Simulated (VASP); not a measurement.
# Ta in VASP: notebook, part 2 of 2

VASP 6.6.1. Earlier steps stand in the parts before.

## Step 3: Electric field gradients, LDA

INCAR reads:

```
PREC = Accurate
ENCUT = 400
EDIFF = 1E-8
ISMEAR = -1
SIGMA = 0.08
LREAL = F
LASPH = T
NELM = 120
ALGO = Normal
ISIF = 2
LWAVE = F
LCHARG = F
GGA = CA
LEFG = T
NBANDS = 12
GGA_COMPAT = F
```

KPOINTS reads:

```
Automatic mesh
0
Gamma
  16 16 16
```

POSCAR reads:

```
Ta
1.0
   -1.6604479037      1.6604479037      1.6604479037
    1.6604479037     -1.6604479037      1.6604479037
    1.6604479037      1.6604479037     -1.6604479037
Ta
1
Direct
    0.0000000000      0.0000000000      0.0000000000
```

Potentials or basis: VASP PAW LDA potentials, release 64 (Ta_pv).

On the command line:

```console
$ cat potpaw_LDA.64/Ta_pv/POTCAR > POTCAR
$ mpirun -np 1 vasp_std > vasp.out
```

OUTCAR:

```text
PREC = Accurate
   ENCUT = 400
   EDIFF = 1E-8
   ISMEAR = -1
   LREAL = F
   LASPH = T
   NELM = 120
   ISIF = 2
   GGA = CA

 ion  position               nearest neighbor table
   1  0.000  0.000  0.000-

  LATTYP: Found a body centered cubic cell.
 ALAT       =     3.3208958074

  Lattice vectors:

 A1 = (  -1.6604479037,   1.6604479037,   1.6604479037)
 A2 = (   1.6604479037,  -1.6604479037,   1.6604479037)
 A3 = (   1.6604479037,   1.6604479037,  -1.6604479037)

Analysis of symmetry for initial positions (statically):
=====================================================================
 Subroutine PRICEL returns:
 Original cell was already a primitive cell.

 Routine SETGRP: Setting up the symmetry group for a
 body centered cubic supercell.
[... 540 lines left out ...]
  in kB     -111.0616789   -111.0616789   -111.0616789      0.0000000     -0.0000000     -0.0000000
  external PRESSURE =    -111.0616789 kB  Pullay stress =       0.0000000 kB

 VOLUME and BASIS-vectors are now :
 -----------------------------------------------------------------------------
  energy-cutoff  :      400.00
  volume of cell :       18.31
      direct lattice vectors                 reciprocal lattice vectors
    -1.660447904  1.660447904  1.660447904     0.000000000  0.301123570  0.301123570
     1.660447904 -1.660447904  1.660447904     0.301123570  0.000000000  0.301123570
     1.660447904  1.660447904 -1.660447904     0.301123570  0.301123570  0.000000000

 POSITION                                       TOTAL-FORCE (eV/Angst)
 -----------------------------------------------------------------------------------
      0.00000      0.00000      0.00000        -0.000000     -0.000000      0.000000
 -----------------------------------------------------------------------------------
    total drift:                                0.000000     -0.000000      0.000000

  FREE ENERGIE OF THE ION-ELECTRON SYSTEM (eV)
  ---------------------------------------------------
  free  energy   TOTEN  =       -12.8022294865 eV

  energy  without entropy=      -12.7708770770  energy(sigma->0) =      -12.78655328

 Electric field gradients (V/A^2)
---------------------------------------------------------------------
 ion       V_xx      V_yy      V_zz      V_xy      V_xz      V_yz
---------------------------------------------------------------------
   1      -0.000    -0.000     0.000    -0.001    -0.001    -0.001
---------------------------------------------------------------------

 Electric field gradients after diagonalization (V/A^2)
 (convention: |V_zz| > |V_xx| > |V_yy|)
----------------------------------------------------------------------
 ion       V_xx      V_yy      V_zz     asymmetry (V_yy - V_xx)/ V_zz
----------------------------------------------------------------------
   1       0.001     0.001    -0.001       0.000
----------------------------------------------------------------------

           NMR quadrupolar parameters

 Cq : quadrupolar parameter    Cq=e*Q*V_zz/h
 eta: asymmetry parameters     (V_yy - V_xx)/ V_zz
 Q  : nuclear electric quadrupole moment in mb (millibarn)
----------------------------------------------------------------------
 ion       Cq(MHz)       eta       Q (mb)
----------------------------------------------------------------------
   1      -0.000       0.000       1.000
----------------------------------------------------------------------
```

OSZICAR:

```text
N       E                     dE             d eps       ncg     rms          rms(c)
DAV:   1     0.508300164873E+02    0.50830E+02   -0.52591E+03  3504   0.713E+02
DAV:   2    -0.124670669563E+02   -0.63297E+02   -0.61712E+02  3944   0.216E+02
DAV:   3    -0.133144465584E+02   -0.84738E+00   -0.84066E+00  4152   0.244E+01
DAV:   4    -0.133164293445E+02   -0.19828E-02   -0.19827E-02  3788   0.132E+00
DAV:   5    -0.133164361391E+02   -0.67947E-05   -0.67947E-05  4172   0.698E-02    0.131E+01
DAV:   6    -0.129186510996E+02    0.39779E+00   -0.32451E-01  4024   0.577E+00    0.615E+00
DAV:   7    -0.128044014055E+02    0.11425E+00   -0.25516E-01  3972   0.472E+00    0.344E-01
DAV:   8    -0.128023016230E+02    0.20998E-02   -0.50693E-03  3700   0.721E-01    0.147E-01
DAV:   9    -0.128022302280E+02    0.71395E-04   -0.14944E-04  4008   0.120E-01    0.243E-02
DAV:  10    -0.128022295021E+02    0.72587E-06   -0.43230E-06  3852   0.212E-02    0.237E-03
DAV:  11    -0.128022294846E+02    0.17590E-07   -0.10333E-07  3832   0.352E-03    0.355E-04
DAV:  12    -0.128022294865E+02   -0.19634E-08   -0.99596E-10  2368   0.316E-04
   1 F= -.12802229E+02 E0= -.12786553E+02  d E =-.313524E-01
```

Wall time 11 s (1 thread of Intel Xeon 8481C, shared host); peak memory 0.13 GiB.

What came out:

```
Free energy                             : -12.8022 eV
Pressure                                : -11.1 GPa
Band gap on the k mesh                  : zero (an odd number of electrons rules out a gap without spin polarisation)
Largest electric field gradient by atom : under 0.05 V/Å² on every atom
```

Levels at points of the mesh, in eV from the Fermi level:
```
           k point  band 2  band 3  band 4  band 5  band 6  band 7  band 8  band 9  band 10  band 11
(0.00, 0.00, 0.00)  -32.96  -32.96   -7.78    0.67    0.67    0.67    3.87    3.87    13.63    15.00
(0.50, 0.00, 0.00)  -33.33  -32.97   -4.30   -1.54    1.66    3.74    4.73    7.59    11.42    11.95
(0.50, 0.50, 0.50)  -33.76  -33.76   -3.72   -3.72    6.65    6.65    6.65    8.60     8.60     8.60
```

Caveat: the cell stands under tension; spin-orbit coupling is left out, which moves the levels of the heavy elements.

## Step 4: Electric field gradients, PBE (x and y stretched by -4 %, z held)

INCAR reads:

```
ALGO = Normal ; EDIFF = 1E-8
ENCUT = 400 ; GGA = PE
GGA_COMPAT = False ; ISIF = 2
ISMEAR = -1 ; LASPH = True
LCHARG = False ; LEFG = True
LREAL = False ; LWAVE = False
NBANDS = 12 ; NELM = 120
PREC = Accurate ; SIGMA = 0.08
```

KPOINTS reads:

```
k-points
0
Gamma
  16 16 16
```

POSCAR reads:

```
Ta
1.0
   -1.5940299986      1.5940299986      1.6604479152
    1.5940299986     -1.5940299986      1.6604479152
    1.5940299986      1.5940299986     -1.6604479152
Ta
1
Direct
    0.0000000000      0.0000000000      0.0000000000
```

Potentials or basis: VASP PAW PBE potentials, release 64 (Ta_pv).

On the command line:

```console
$ cat potpaw_PBE.64/Ta_pv/POTCAR > POTCAR
$ mpirun -np 1 vasp_std > vasp.out
```

OUTCAR:

```text
EDIFF = 1E-8
   ENCUT = 400
   GGA = PE
   ISIF = 2
   ISMEAR = -1
   LASPH = True
   LREAL = False
   NELM = 120
   PREC = Accurate

 ion  position               nearest neighbor table
   1  0.000  0.000  0.000-

  LATTYP: Found a body centered tetragonal cell.
 ALAT       =     3.1880599972
 C/A-ratio  =     1.0416666667

  Lattice vectors:

[... 566 lines left out ...]
 -----------------------------------------------------------------------------------
    total drift:                                0.000000      0.000000      0.000000

  FREE ENERGIE OF THE ION-ELECTRON SYSTEM (eV)
  ---------------------------------------------------
  free  energy   TOTEN  =       -11.7387684801 eV

  energy  without entropy=      -11.7110619030  energy(sigma->0) =      -11.72491519

 Electric field gradients (V/A^2)
---------------------------------------------------------------------
 ion       V_xx      V_yy      V_zz      V_xy      V_xz      V_yz
---------------------------------------------------------------------
   1      -9.891    -9.891    19.782     0.001     0.001     0.001
---------------------------------------------------------------------

 Electric field gradients after diagonalization (V/A^2)
 (convention: |V_zz| > |V_xx| > |V_yy|)
----------------------------------------------------------------------
 ion       V_xx      V_yy      V_zz     asymmetry (V_yy - V_xx)/ V_zz
----------------------------------------------------------------------
   1      -9.892    -9.890    19.782       0.000
----------------------------------------------------------------------

           NMR quadrupolar parameters

 Cq : quadrupolar parameter    Cq=e*Q*V_zz/h
 eta: asymmetry parameters     (V_yy - V_xx)/ V_zz
 Q  : nuclear electric quadrupole moment in mb (millibarn)
----------------------------------------------------------------------
 ion       Cq(MHz)       eta       Q (mb)
----------------------------------------------------------------------
   1       0.048       0.000       1.000
----------------------------------------------------------------------
```

stdout:

```text
POSCAR found type information on POSCAR Ta
 POSCAR found :  1 types and       1 ions
 scaLAPACK will be used
 LDA part: xc-table for (Slater+PW92), standard interpolation
 POSCAR, INCAR and KPOINTS ok, starting setup
 FFT: planning ... GRIDC
 FFT: planning ... GRID_SOFT
 FFT: planning ... GRID
 WAVECAR not read
 entering main loop
ion   1
```

It took 43 s on 1 thread of Intel Xeon 8481C, shared host; peak memory 0.16 GiB.

Results:

* Free energy: -11.7388 eV
* Pressure: 18.7 GPa
* Band gap on the k mesh: zero (an odd number of electrons rules out a gap without spin polarisation)
* Largest electric field gradient by atom: Ta +19.8 V/Å²

Stress tensor (GPa, compression positive):
```
20.31  0.00  0.00
 0.00 20.31  0.00
 0.00  0.00 15.46
```

Electric field gradients, principal values (V/Å²):
| atom | least | middle | greatest (by size) |
| --- | --- | --- | --- |
| 1 Ta | -9.890 | -9.892 | 19.782 |

Caveat: the cell differs from its parent crystal (x and y stretched by -4 %, z held); the cell stands under pressure; without QUAD_EFG the Cq values of the log hold for a quadrupole moment of 1 mb, not for the nuclei; spin-orbit coupling is left out, which moves the levels of the heavy elements.

## Step 5: The runs side by side

| level | potentials or basis | cell | cutoff (eV) | gap on the mesh (eV) | pressure (GPa) |
| --- | --- | --- | --- | --- | --- |
| r2SCAN | VASP PAW PBE potentials, release 64 (Ta_pv) | a = 2.876 Å, angles 109.5°, 1 atom | 440 | none | -1.9 |
| LDA | VASP PAW LDA potentials, release 64 (Ta_pv) | a = 2.876 Å, angles 109.5°, 1 atom | 400 | none | -11.1 |
| PBE | VASP PAW PBE potentials, release 64 (Ta_pv) | a = 2.800 Å, angles 110.6, 110.6, 107.3°, 1 atom | 400 | none | 18.7 |

Alike in all rows: task electric field gradients; no spin polarisation; k mesh 16 × 16 × 16; smearing fermi-dirac 0.08 eV.

Caveats: spin-orbit coupling is left out, which moves the levels of the heavy elements; the PAW data sets were made with another functional, which shifts forces and pressure a little (at least some runs); the cell stands under tension (at least some runs); the cell stands under pressure (at least some runs).

Absolute energies hang on the potentials; compare differences alone.
